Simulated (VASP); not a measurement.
**Pt4C: single point with PBEsol**

System: Pt4C, a slab with vacuum.

```
CELL_PARAMETERS angstrom
2.77040 0.00000 0.00000
0.00000 3.91794 0.00000
0.00000 0.00000 21.09697
ATOMIC_POSITIONS crystal
Pt 0.50000 0.50000 0.18960
Pt 0.00000 0.00000 0.25526
Pt 0.50000 0.50000 0.32563
Pt 0.00000 0.00000 0.38380
C 0.00000 0.00000 0.49140
```

- Program: VASP 6.6.1
- Task: single point
- Functional: PBEsol
- Potentials or basis: VASP PAW PBE potentials, release 64 (Pt, C)
- Cutoff: 520 eV
- k mesh: 10 × 7 × 1
- Occupations: gaussian, width 0.1 eV
- Spin: collinear spin
- Starting moments: [0.0, 0.0, 0.0, 0.0, 2.0] μB
- Dipole correction: yes
- Further INCAR settings: ALGO = Normal; EDIFF = 1e-06; NBANDS = 34; NELMDL = -8

```yaml
Largest_force: 4.429 eV/Å
Band_gap_on_the_k_mesh: zero (filled and empty bands overlap)
Net_moment: 0.00 μB per cell
Valence_electrons_inside_the_program's_atomic_spheres: Pt 9.00, 9.18, 9.22, 9.14; C 1.95
```

Forces on the atoms (eV/Å):
```
Pt   0.000  0.000  0.930
Pt   0.000  0.000 -0.836
Pt   0.000  0.000 -0.120
Pt   0.000  0.000  4.429
C    0.000  0.000 -4.404
```

Levels at points of the mesh, in eV from the Fermi level:
Spin up:
```tsv
k point	band 20	band 21	band 22	band 23	band 24	band 25
(0.00, 0.00, 0.00)	-0.92	-0.37	-0.24	-0.15	0.37	0.54
(0.50, 0.00, 0.00)	-0.15	-0.06	0.25	1.46	1.47	2.09
```
Spin down:
```
           k point  band 18  band 19  band 20  band 21  band 22  band 23  band 24  band 25  band 26  band 27
(0.00, 0.00, 0.00)    -1.16    -1.09    -0.92    -0.37    -0.24    -0.15     0.37     0.54     2.79     2.93
(0.50, 0.00, 0.00)    -0.52    -0.29    -0.15    -0.06     0.25     1.46     1.47     2.09     2.29     2.42
```

Wall time 43 min on 1 thread of Oxide Virtual Turin-like Processor (shared host), peak memory 0.55 GiB.

Caveat: the PAW data sets were made with another functional, which shifts forces and pressure a little; spin-orbit coupling is left out, which moves the levels of the heavy elements.
